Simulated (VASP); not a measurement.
Input of a VASP 6.6.1 run:

INCAR

```
PREC = Accurate
ENCUT = 520
EDIFF = 1E-6
ISMEAR = 0
SIGMA = 0.1
LREAL = F
LASPH = T
NELM = 60
ALGO = Normal
ISIF = 2
LWAVE = F
LCHARG = F
GGA = PE
NBANDS = 35
```

File KPOINTS:

```
Automatic mesh
0
Gamma
  6 6 2
```

File POSCAR:

```
Ga3BSb2
1.0
    3.0293541500      0.0000000000      0.0000000000
    0.0000000000      3.0293541500      0.0000000000
    0.0000000000      0.0000000000     13.5298404183
Ga B Sb
3 1 2
Direct
    0.0000000000      0.0000000000      0.9015934520
    0.0000000000      0.0000000000      0.0984065480
    0.0000000000      0.0000000000      0.5000000000
    0.5000000000      0.5000000000      0.0000000000
    0.5000000000      0.5000000000      0.3010787420
    0.5000000000      0.5000000000      0.6989212580
```

Potentials or basis: VASP PAW PBE potentials, release 64 (Ga_d, B, Sb).

Launch:

```sh
$ cat potpaw_PBE.64/Ga_d/POTCAR potpaw_PBE.64/B/POTCAR potpaw_PBE.64/Sb/POTCAR > POTCAR
$ mpirun -np 1 vasp_std > vasp.out
```

Task: What does it give for the largest force?

Result: 0.027 eV/Å.

Task: What does it give for the pressure?

Result: 0.0 GPa.

Task: Predict the band gap on the k mesh.

Result: Zero (bands 26 and 27 overlap by 4.87 eV).

Forces on the atoms (eV/Å):
```
Ga   0.000  0.000 -0.027
Ga   0.000  0.000  0.027
Ga   0.000  0.000  0.000
B    0.000  0.000  0.000
Sb   0.000  0.000  0.016
Sb   0.000  0.000 -0.016
```

Caveat: spin-orbit coupling is left out, which moves the levels of the heavy elements.

Timing: the PBE single point behind this (6 atoms in its input) took 89 s of wall time on one MPI rank of Intel Xeon Platinum 8259CL (Skylake/Cascade Lake). The host was shared with other jobs.
